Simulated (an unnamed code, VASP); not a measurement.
# One calculation of Al3CrB, two programs

```xyz
5
Lattice="4.2181 0.0000 0.0000 0.0000 4.2181 0.0000 0.0000 0.0000 4.2181" Properties=species:S:1:pos:R:3 pbc="T T T"
Al    0.0000    2.1091    0.0000
Al    0.0000    0.0000    2.1091
Al    2.1091    0.0000    0.0000
Cr    2.1091    2.1091    2.1091
B     0.0000    0.0000    0.0000
```

Change from the starting cell: species swapped into the CaTiO3 type (Pm-3m, No. 221).

Alike in both runs: functional PBE; k mesh 4 × 4 × 4; occupations gaussian, width 0.1 eV; collinear spin.

The unnamed code relaxed the structure, and its values are those at the end. VASP's run is a single point on that final structure, the one shown.

```csv
,VASP,unnamed code
version,VASP 6.6.1,unnamed code
potentials or method,"VASP PAW PBE potentials, release 64 (Al, Cr_pv, B), cutoff 500 eV","scalar-relativistic, plane waves, PAW"
valence electrons in the cell,24,26
```

The unnamed code gave:

| Property | Result |
| --- | --- |
| gap on the k mesh at the Fermi level (eV) | none |
| pressure (GPa) | 0.0 |
| net moment per atom (μB) | 0.84 |
| size of the moment on the site where the two differ most (μB) | 3.66 |

Estimate VASP's values.

gap on the k mesh at the Fermi level (eV): none; pressure (GPa): 0.0; net moment per atom (μB): 0.84; size of the moment on the site where the two differ most (μB): 3.58.

Site moments also hang on the region over which each program counts them. A gap of «none» marks a metal or a gap that the smearing closes. With one functional, cell and mesh, what is left measures potentials, basis and numerics. VASP's potentials hold 24 valence electrons a cell and the unnamed code's 26, so a difference there can come from the potentials and not from the codes.

The k mesh is coarse, so the values compare programs but aren't converged.

Cost of the runs:

- unnamed code: 9.8 s of wall time on 1 thread of an Intel Xeon 6975P-C (Granite Rapids), started by `dft run input.yaml --threads 1 --pin off --max-ram 2560MiB --backend cpu --events-out ev --progress --plain --runs-dir out`.

Each time is that of a single run on a shared host, so it is rough. The unnamed code's time covers its whole relaxation, of 8 steps. The unnamed code was a development build.
